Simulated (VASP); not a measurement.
Set up this calculation in VASP 6.6.1, as the native input.

```yaml
Task: relaxation of cell and atoms
Functional: PBE
Potentials_or_basis: VASP PAW PBE potentials, release 64 (Mg, O)
Cutoff: 600 eV
k_mesh: 12 × 12 × 12
Occupations: gaussian, width 0.1 eV
Spin: no spin polarisation
Dipole_correction: no
Further_INCAR_settings: ALGO = Normal; EDIFF = 1e-06; IBRION = 2; EDIFFG = -0.01; NSW = 100; ISIF = 3
```

The structure of Mg2O lies in POSCAR:

```
Mg2O
1.0
   -2.1810466360      2.1810466360      4.4078383335
    2.1810466360     -2.1810466360      4.4078383335
    2.1810466360      2.1810466360     -4.4078383335
Mg O
4 2
Direct
    0.2409775391      0.2409775391      0.0000000000
    0.9909775391      0.4909775391      0.5000000000
    0.5090224609      0.0090224609      0.5000000000
    0.7590224609      0.7590224609      0.0000000000
    0.0000000000      0.0000000000      0.0000000000
    0.7500000000      0.2500000000      0.5000000000
```

The input as run:

INCAR

```
  PREC = Accurate
  ENCUT = 600
  EDIFF = 1E-6
  ISMEAR = 0
  SIGMA = 0.1
  LREAL = False
  LASPH = True
  NELM = 60
  ALGO = Normal
  ISIF = 3
  LWAVE = False
  LCHARG = False
  GGA = PE
  IBRION = 2
  NSW = 100
  EDIFFG = -0.01
```

KPOINTS

```
regular mesh
0
Gamma
  12 12 12
```

Potentials or basis: VASP PAW PBE potentials, release 64 (Mg, O).

Command:

```console
$ cat potpaw_PBE.64/Mg/POTCAR potpaw_PBE.64/O/POTCAR > POTCAR
$ mpirun -np 1 vasp_std > vasp.out
```

It gave:

```yaml
Relaxed_volume: 13.89 Å³/atom
Relaxed_cell: a = 5.355 Å, b = 5.355 Å, c = 5.355 Å, α = 131.92°, β = 131.92°, γ = 70.36°
Space_group_after_relaxing_to_0.1_Å: I4_1/amd (No. 141)
Energy_gained_by_relaxing: 0.3 meV/atom
Ionic_steps: 5
Pressure_after_relaxing: 0.0 GPa
Largest_force_after_relaxing: 0.008 eV/Å
Band_gap_on_the_k_mesh: zero (bands 10 and 11 overlap by 1.30 eV)
```

It took 7 min on 1 thread of Intel(R) Xeon(R) 6975P-C (Granite Rapids) (shared host), peak memory 0.5 GiB.
